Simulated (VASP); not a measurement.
# Ti3C in VASP: relaxation of the atoms with PBE

Aim: the relaxation of the atoms of Ti3C with PBE.

Program: VASP 6.6.1. These are calculated values, not measurements. Logs are shortened: lines on timing, memory, paths and dates and some standing lists are left out, and cuts for length are marked.

### Step 1. The cell of the first run

The cell holds a slab with vacuum, 4 atoms: a = 2.819 Å, b = 2.819 Å, c = 19.826 Å, α = 90.00°, β = 90.00°, γ = 109.47°.

### Step 2. Relaxation of the atoms, PBE

Input file INCAR:

```
  PREC = Accurate
  ENCUT = 520
  EDIFF = 1E-6
  ISMEAR = 0
  SIGMA = 0.1
  LREAL = False
  LASPH = True
  NELM = 60
  ALGO = Normal
  ISIF = 2
  LWAVE = False
  LCHARG = False
  LDIPOL = True
  IDIPOL = 3
  DIPOL = 0.5 0.5 0.360
  GGA = PE
  IBRION = 2
  NSW = 36
  EDIFFG = -0.025
```

Input file KPOINTS:

```
regular mesh
0
Gamma
  10 10 1
```

Input file POSCAR:

```
Ti3C
1.0
    2.8192036111      0.0000000000      0.0000000000
   -0.9397345370      2.6579706546      0.0000000000
    0.0000000000      0.0000000000     19.8263803360
Ti C
3 1
Selective dynamics
Direct
    0.5000000000      0.5000000000      0.2017514005  F F F
    0.0000000000      0.0000000000      0.3111715305  F F F
    0.5000000000      0.5000000000      0.4199647235  F F F
    0.6666666667      1.3333333333      0.5088205294  F F T
```

Potentials or basis: VASP PAW PBE potentials, release 64 (Ti_sv, C).

The run is started by

```sh
$ cat potpaw_PBE.64/Ti_sv/POTCAR potpaw_PBE.64/C/POTCAR > POTCAR
$ mpirun -np 1 vasp_std > vasp.out
```

OUTCAR:

```text
PREC = Accurate
   ENCUT = 520
   EDIFF = 1E-6
   ISMEAR = 0
   LREAL = False
   LASPH = True
   NELM = 60
   ISIF = 2
   GGA = PE
   IBRION = 2
   NSW = 36
   EDIFFG = -0.025

 ion  position               nearest neighbor table
   1  0.500  0.500  0.202-   2 2.71   2 2.71
   2  0.000  0.000  0.311-   3 2.70   3 2.70   1 2.71   1 2.71
   3  0.500  0.500  0.420-   4 1.92   2 2.70   2 2.70
   4  0.667  0.333  0.509-   3 1.92

  LATTYP: Found a base centered orthorhombic cell.
 ALAT       =     3.2553359276
 B/A-ratio  =     1.4142135624
 C/A-ratio  =     6.0904253132

  Lattice vectors:

 A1 = (   2.8192036111,   0.0000000000,   0.0000000000)
 A2 = (  -0.9397345370,   2.6579706546,   0.0000000000)
 A3 = (   0.0000000000,   0.0000000000,  19.8263803360)

Analysis of symmetry for initial positions (statically):
=====================================================================
 Subroutine PRICEL returns:
 Original cell was already a primitive cell.

 Routine SETGRP: Setting up the symmetry group for a
 base centered orthorhombic supercell.

 Subroutine GETGRP returns: Found  2 space group operations
 (whereof  2 operations were pure point group operations)
 out of a pool of  8 trial point group operations.

The static configuration has the point symmetry C_1h.

Analysis of symmetry for dynamics (positions and initial velocities):
=====================================================================
 Subroutine PRICEL returns:
 Original cell was already a primitive cell.

 Routine SETGRP: Setting up the symmetry group for a
 base centered orthorhombic supercell.

 Subroutine GETGRP returns: Found  2 space group operations
 (whereof  2 operations were pure point group operations)
 out of a pool of  8 trial point group operations.

The dynamic configuration has the point symmetry C_1h.

Analysis of constrained symmetry for selective dynamics:
=====================================================================
 Subroutine PRICEL returns:
 Original cell was already a primitive cell.

 Routine SETGRP: Setting up the symmetry group for a
 base centered orthorhombic supercell.

 Subroutine GETGRP returns: Found  2 space group operations
[... 119 lines left out ...]
   NUPDOWN=      -1.0000    fix difference up-down
   EMIN   =  10.00;   EMAX   =-10.00  energy-range for DOS
   EFERMI =   0.00;   METHOD = LEGACY
   ISMEAR =     0;   SIGMA  =   0.10  broadening in eV -4-tet -1-fermi 0-gaus
   EFERMI_NEDOS =   21; number of points for ismear=-14 and -15
   IALGO  =     38    algorithm
   IMIX   =      4    mixing-type and parameters
     AMIX     =   0.40;   BMIX     =  1.00
     AMIX_MAG =   1.60;   BMIX_MAG =  1.00
  volume/ion in A,a.u.               =      37.14       250.64
  Fermi-wavevector in a.u.,A,eV,Ry     =   1.057113  1.997654 15.204350  1.117488
  Thomas-Fermi vector in A             =   2.192374
   LORBIT       =      0    0 simple, 1 ext, 2 COOP (PROOUT), +10 PAW based schemes
   GGA     = PE    functional components
   LHFCALC =     F    Hartree Fock is set to
   AEXX    =    0.0000 exact exchange contribution
   IVDW    =     0    specifies the selected vdW correction
   LEPSILON=     F    determine dielectric tensor
   LRPA    =     F    only Hartree local field effects (RPA)
 conjugate gradient relaxation of ions
 non-spin polarized calculation
 Gauss-broadening in eV      SIGMA  =   0.10
  energy-cutoff  :      520.00
  volume of cell :      148.57
 maximum number of plane-waves:      4027
 NGX is ok and might be reduce to    24

 dipolmoment           0.000000      0.000000     -0.044266 electrons x Angstroem

--------------------------------------- Ionic step        1  -------------------------------------------

 number of electron      39.9999993 magnetization

 Free energy of the ion-electron system (eV)
  ---------------------------------------------------
  ext. energy  EPLUGINS =         0.00000000
  ---------------------------------------------------
  free energy    TOTEN  =       -27.10303734 eV

  energy without entropy =      -27.06852015  energy(sigma->0) =      -27.08577875

------------------------ aborting loop because EDIFF is reached ----------------------------------------

  FORCE on cell =-STRESS in cart. coord.  units (eV):
  Direction    XX          YY          ZZ          XY          YZ          ZX
  --------------------------------------------------------------------------------------
  -------------------------------------------------------------------------------------
  Total       -0.8310800     -1.0642295     -0.6163565     -0.3297233     -0.8487679      1.2003379
  in kB       -8.9625859    -11.4769324     -6.6469517     -3.5558230     -9.1533372     12.9447611
  external PRESSURE =      -9.0288233 kB  Pullay stress =       0.0000000 kB
[... 63 lines left out ...]
--------------------------------------- Ionic step        3  -------------------------------------------

 number of electron      39.9999992 magnetization

 dipolmoment           0.000000      0.000000      0.100703 electrons x Angstroem

 Free energy of the ion-electron system (eV)
  ---------------------------------------------------
  ext. energy  EPLUGINS =         0.00000000
  ---------------------------------------------------
  free energy    TOTEN  =       -27.15777875 eV

  energy without entropy =      -27.12270578  energy(sigma->0) =      -27.14024227

 E-fermi :  -0.2690     XC(G=0):  -5.5504

 val. band max:       -0.2825816422   @ k =  -0.3000   0.1000   0.0000
 cond. band min:      -0.2540847869   @ k =   0.4000  -0.0000   0.0000
 fundamental gap:      0.0284968554
 Fermi energy:        -0.2689998106

 k-point     1 :       0.0000    0.0000    0.0000
  band No.  band energies     occupation
      1     -56.9291      2.00000
      2     -56.5835      2.00000
      3     -56.1498      2.00000
      4     -33.3397      2.00000
      5     -32.9516      2.00000
      6     -32.8726      2.00000
[... 637 lines left out ...]
     23       0.4880      0.00000
     24       0.9558      0.00000

 [... further k-points ...]

------------------------ aborting loop because EDIFF is reached ----------------------------------------

 vacuum level on the upper side and lower side of the slab       (xc-potential included)         0.964        -1.436

  FORCE on cell =-STRESS in cart. coord.  units (eV):
  Direction    XX          YY          ZZ          XY          YZ          ZX
  --------------------------------------------------------------------------------------
  -------------------------------------------------------------------------------------
  Total       -0.1102195     -0.4996986      1.2789472     -0.5508066     -1.4860963      2.1016550
  in kB       -1.1886360     -5.3888814     13.7925047     -5.9400440    -16.0264558     22.6648036
  external PRESSURE =       2.4049958 kB  Pullay stress =       0.0000000 kB
[... 19 lines left out ...]
  FREE ENERGIE OF THE ION-ELECTRON SYSTEM (eV)
  ---------------------------------------------------
  free  energy   TOTEN  =       -27.1577787537 eV

  energy  without entropy=      -27.1227057839  energy(sigma->0) =      -27.14024227

 reached required accuracy - stopping structural energy minimisation

 vacuum level on the upper side and lower side of the slab         6.308         3.824
```

OSZICAR:

```text
N       E                     dE             d eps       ncg     rms          rms(c)
DAV:   1     0.454913394275E+03    0.45491E+03   -0.22200E+04  1680   0.168E+03
DAV:   2     0.291730430364E+02   -0.42574E+03   -0.42282E+03  1640   0.500E+02
DAV:   3    -0.241889235013E+02   -0.53362E+02   -0.52918E+02  2888   0.152E+02
DAV:   4    -0.321287731364E+02   -0.79398E+01   -0.79035E+01  2336   0.481E+01
[... 60 lines left out ...]
DAV:  14    -0.271577651775E+02   -0.10477E-04   -0.56204E-06  1408   0.891E-03    0.614E-03
DAV:  15    -0.271577731516E+02   -0.79741E-05   -0.25975E-06  1152   0.580E-03    0.295E-03
DAV:  16    -0.271577763259E+02   -0.31743E-05   -0.47952E-07   992   0.401E-03    0.183E-03
DAV:  17    -0.271577780577E+02   -0.17318E-05   -0.39213E-07   912   0.282E-03    0.506E-04
DAV:  18    -0.271577787537E+02   -0.69600E-06   -0.11314E-07   776   0.210E-03
   3 F= -.27157779E+02 E0= -.27140242E+02  d E =-.547414E-01
```

CONTCAR:

```text
Ti3C
   1.00000000000000
     2.8192036110999998    0.0000000000000000    0.0000000000000000
    -0.9397345370000000    2.6579706546000001    0.0000000000000000
     0.0000000000000000    0.0000000000000000   19.8263803359999997
  Ti              C
     3     1
Selective dynamics
Direct
     0.5000000000000000    0.5000000000000000    0.2017514005000010   F   F   F
     0.0000000000000000    0.0000000000000000    0.3111715304999976   F   F   F
     0.5000000000000000    0.5000000000000000    0.4199647235000015   F   F   F
     0.6666666667000030    0.3333333332999970    0.5033651276284269   F   F   T

  0.00000000E+00  0.00000000E+00  0.00000000E+00
  0.00000000E+00  0.00000000E+00  0.00000000E+00
  0.00000000E+00  0.00000000E+00  0.00000000E+00
  0.00000000E+00  0.00000000E+00  0.00000000E+00
```

Wall time 12 min (1 thread of Intel Xeon 8481C, shared host); peak memory 0.34 GiB.

Results:

```yaml
Free_energy: -27.1578 eV
Energy_gained_by_relaxing: 13.7 meV/atom
Ionic_steps: 3
Band_gap_on_the_k_mesh: zero (bands 20 and 21 overlap by 0.49 eV)
```

The path:
```
step  energy change (eV)  largest force on free atoms (eV/Å)  pressure (GPa)
   1              0.0000                              0.9538           -0.90
   2             -0.0359                              0.5943           -0.45
   3             -0.0547                              0.0116            0.24
```

Final structure:
```cif
data_structure
_symmetry_space_group_name_H-M 'P 1'
_symmetry_Int_Tables_number 1
_cell_length_a 2.8192
_cell_length_b 2.8192
_cell_length_c 19.8264
_cell_angle_alpha 90.000
_cell_angle_beta 90.000
_cell_angle_gamma 109.471
_cell_volume 148.57
loop_
_atom_site_label
_atom_site_type_symbol
_atom_site_fract_x
_atom_site_fract_y
_atom_site_fract_z
_atom_site_occupancy
Ti1 Ti 0.50000 0.50000 0.20175 1
Ti2 Ti 0.00000 0.00000 0.31117 1
Ti3 Ti 0.50000 0.50000 0.41996 1
C1 C 0.66667 0.33333 0.50337 1
```

The gap in the log of VASP goes by the Fermi energy; the results here count the filled bands.